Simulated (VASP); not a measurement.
## PtCSe2O: single point with PBEsol+D3(BJ)

Slab: PtCSe2O, a slab with vacuum.

```xyz
5
Lattice="3.7063 0.0000 0.0000 -1.8531 3.2097 0.0000 0.0000 0.0000 19.2999" Properties=species:S:1:pos:R:3 pbc="T T T"
Pt    0.0000    0.0000    5.3250
Se    0.0000    2.1398    6.6499
Se    1.8531    1.0699    4.0000
C    -0.6177    4.2797    9.5658
O    -0.6177    4.2797   10.7001
```

```
Program                : VASP 6.6.1
Task                   : single point
Functional             : PBEsol
Dispersion             : D3(BJ)
Potentials or basis    : VASP PAW PBE potentials, release 64 (Pt, Se, C, O)
Cutoff                 : 520 eV
k mesh                 : 9 × 9 × 1
Occupations            : gaussian, width 0.05 eV
Spin                   : no spin polarisation
Dipole correction      : yes
Further INCAR settings : ALGO = Normal; EDIFF = 1e-06; NBANDS = 24; NELMDL = -8
```

| Item | Value |
| --- | --- |
| Largest force | 1.003 eV/Å |
| Band gap on the k mesh | 1.37 eV, indirect (least direct gap 1.51 eV) |
| Dispersion energy per atom | -0.176 eV |

Forces on the atoms (eV/Å):
```
Pt   0.045 -0.006  0.096
Se  -0.064  0.038 -0.498
Se  -0.028  0.009  0.403
C    0.081 -0.066 -0.997
O   -0.034  0.026  0.998
```

Levels at points of the mesh, in eV from the valence-band top:
```
           k point  band 14  band 15  band 16  band 17  band 18  band 19
(0.00, 0.00, 0.00)    -0.49     0.00     0.00     2.93     2.95     3.65
```

Wall time 6.1 min on 1 thread of AMD EPYC 9R14 (Zen 4), on a shared host, peak memory 0.46 GiB.

Caveat: the PAW data sets were made with another functional, which shifts forces and pressure a little; spin-orbit coupling is left out, which moves the levels of the heavy elements.
